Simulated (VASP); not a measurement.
Here is a VASP 6.6.1 calculation.

The input INCAR:

```
PREC     = Accurate       # precision mode
ENCUT    = 400            # plane-wave cutoff, eV
EDIFF    = 1E-6           # SCF threshold, eV
ISMEAR   = -1             # smearing method
SIGMA    = 0.02           # smearing width, eV
LREAL    = F              # projectors in reciprocal space
LASPH    = T              # aspherical terms in the spheres
NELM     = 120            # most SCF steps
ALGO     = Normal         # electronic algorithm
ISIF     = 2              # what is computed and relaxed
LWAVE    = F              # write WAVECAR
LCHARG   = F              # write CHGCAR
GGA      = PE             # functional
IVDW     = 12             # dispersion correction
NBANDS   = 136            # bands
GGA_COMPAT= F            
NELMDL   = -8
```

KPOINTS

```
regular mesh
0
Gamma
  1 1 1
```

POSCAR

```
MoSe2
1.0
    9.9599999875      0.0000000000      0.0000000000
   -4.9799999937      8.6256130108      0.0000000000
    0.0000000000      0.0000000000     15.1500000000
Mo Se
9 18
Direct
    0.0000000000      0.0000000000      0.1699670000
    0.0000000000      0.3333333333      0.1699670000
    0.0000000000      0.6666666667      0.1699670000
    0.3333333333      0.0000000000      0.1699670000
    0.3333333333      0.3333333333      0.1699670000
    0.3333333333      0.6666666667      0.1699670000
    0.6666666667      0.0000000000      0.1699670000
    0.6666666667      0.3333333333      0.1699670000
    0.6666666667      0.6666666667      0.1699670000
    0.2222222222      0.1111111111      0.2789817883
    0.2222222222      0.1111111111      0.0609522117
    0.2222222222      0.4444444444      0.2789817883
    0.2222222222      0.4444444444      0.0609522117
    0.2222222222      0.7777777778      0.2789817883
    0.2222222222      0.7777777778      0.0609522117
    0.5555555556      0.1111111111      0.2789817883
    0.5555555556      0.1111111111      0.0609522117
    0.5555555556      0.4444444444      0.2789817883
    0.5555555556      0.4444444444      0.0609522117
    0.5555555556      0.7777777778      0.2789817883
    0.5555555556      0.7777777778      0.0609522117
    0.8888888889      0.1111111111      0.2789817883
    0.8888888889      0.1111111111      0.0609522117
    0.8888888889      0.4444444444      0.2789817883
    0.8888888889      0.4444444444      0.0609522117
    0.8888888889      0.7777777778      0.2789817883
    0.8888888889      0.7777777778      0.0609522117
```

Potentials or basis: VASP PAW PBE potentials, release 64 (Mo_sv, Se).

Command:

```sh
$ cat potpaw_PBE.64/Mo_sv/POTCAR potpaw_PBE.64/Se/POTCAR > POTCAR
$ mpirun -np 1 vasp_gam > vasp.out
```

**Question.** Estimate the largest force.

**Answer.** 0.035 eV/Å.

**Question.** Estimate the dispersion energy per atom.

**Answer.** -0.343 eV.

Forces on the atoms (eV/Å):
```
Mo   0.000  0.000  0.000
Mo   0.000  0.000  0.000
Mo   0.000  0.000  0.000
Mo   0.000  0.000  0.000
Mo   0.000  0.000  0.000
Mo   0.000  0.000  0.000
Mo   0.000  0.000  0.000
Mo   0.000  0.000  0.000
Mo   0.000  0.000  0.000
Se   0.000  0.000  0.035
Se   0.000  0.000 -0.035
Se   0.000  0.000  0.035
Se   0.000  0.000 -0.035
Se   0.000  0.000  0.035
Se   0.000  0.000 -0.035
Se   0.000  0.000  0.035
Se   0.000  0.000 -0.035
Se   0.000  0.000  0.035
Se   0.000  0.000 -0.035
Se   0.000  0.000  0.035
Se   0.000  0.000 -0.035
Se   0.000  0.000  0.035
Se   0.000  0.000 -0.035
Se   0.000  0.000  0.035
Se   0.000  0.000 -0.035
Se   0.000  0.000  0.035
Se   0.000  0.000 -0.035
```

Caveat: the k points lie up to 0.73 Å⁻¹ apart.

Timing: the PBE+D3(BJ) single point behind this (27 atoms in its input) took 4.5 min on one MPI rank of Intel Xeon 6975P-C (Granite Rapids). The host was shared, so the time is rough.
